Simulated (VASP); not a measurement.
# Ag: single point with PBE+D3(BJ)

Crystal: Ag.

```
Ag
1.0
     0.00000    2.03660    2.03660
     2.03660    0.00000    2.03660
     2.03660    2.03660    0.00000
Ag
1
Direct
  0.00000 0.00000 0.00000
```

- Program: VASP 6.6.1
- Task: single point
- Functional: PBE
- Dispersion: D3(BJ)
- Potentials or basis: VASP PAW PBE potentials, release 64 (Ag)
- Cutoff: 500 eV
- k mesh: 18 × 18 × 18
- Occupations: gaussian, width 0.1 eV
- Spin: no spin polarisation

The pressure is -0.1 GPa, the band gap on the k mesh is zero (an odd number of electrons rules out a gap without spin polarisation) and the dispersion energy per atom is -0.595 eV.

Levels at points of the mesh, in eV from the Fermi level:
```csv
k point,band 4,band 5,band 6,band 7,band 8,band 9
"(0.00, 0.00, 0.00)",-4.81,-3.76,-3.76,16.07,19.71,19.71
"(0.50, 0.00, 0.00)",-2.95,-2.95,-0.40,3.68,15.31,18.00
"(0.50, 0.50, 0.00)",-2.74,-2.74,1.63,6.84,10.74,10.74
```

It took 18 s on 1 thread of Intel Xeon 8481C, with other jobs on the host, peak memory 0.17 GiB.
